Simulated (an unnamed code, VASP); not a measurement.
**One calculation of AlAu2, two programs**

```
Al Au
1.0
    -1.62395    1.62395    4.48130
     1.62395   -1.62395    4.48130
     1.62395    1.62395   -4.48130
Al Au
1 2
Direct
  0.00000 0.00000 0.00000
  0.65127 0.65127 0.00000
  0.34873 0.34873 0.00000
```

Alike in both runs: task single point; functional LDA; k mesh 16 × 16 × 16; occupations gaussian, width 0.15 eV; no spin polarisation.

|  | VASP | unnamed code |
| --- | --- | --- |
| version | VASP 6.6.1 | unnamed code |
| potentials or method | VASP PAW LDA potentials, release 64 (Al, Au) | scalar-relativistic, plane waves, PAW |
| plane-wave cutoff (eV) | 520 | 420 |
| valence electrons in the cell | 25 | 41 |

The unnamed code gave:

| Property | Result |
| --- | --- |
| gap on the k mesh at the Fermi level (eV) | none |
| pressure (GPa) | 0.0 |
| traceless stress, the component that is largest in VASP (GPa) | -0.90 |
| rms of the force components (eV/Å) | 0.232 |

Question: What did VASP give for the same quantities?

Answer: gap on the k mesh at the Fermi level (eV): none; pressure (GPa): 0.3; traceless stress, the component that is largest in VASP (GPa): -0.81; rms of the force components (eV/Å): 0.242.

LDA's correlation is that of Perdew and Zunger in VASP and of Perdew and Wang (1992) in the unnamed code. Atom by atom the forces differ by 0.010 eV/Å (rms over components). A gap of «none» marks a metal or a gap that the smearing closes. VASP's potentials hold 25 valence electrons a cell and the unnamed code's 41, so a difference there can come from the potentials and not from the codes.

Neither program's run includes spin-orbit coupling.

Time and hardware:

|  | VASP | unnamed code |
| --- | --- | --- |
| wall time | not given | 8.9 s |
| run on | 1 core | 2 threads |
| processor | Intel Xeon 8259CL | Arm Neoverse V1 |
| launch command | `mpirun -np 1 vasp_std > vasp.out` | `dft run input.yaml --threads 2 --pin off --max-ram 4096MiB --backend cpu --events-out ev --progress --plain --runs-dir out` |

Each run was timed once on a shared host, so it is rough. A run may also have computed things that aren't shown. The unnamed code was a development build.
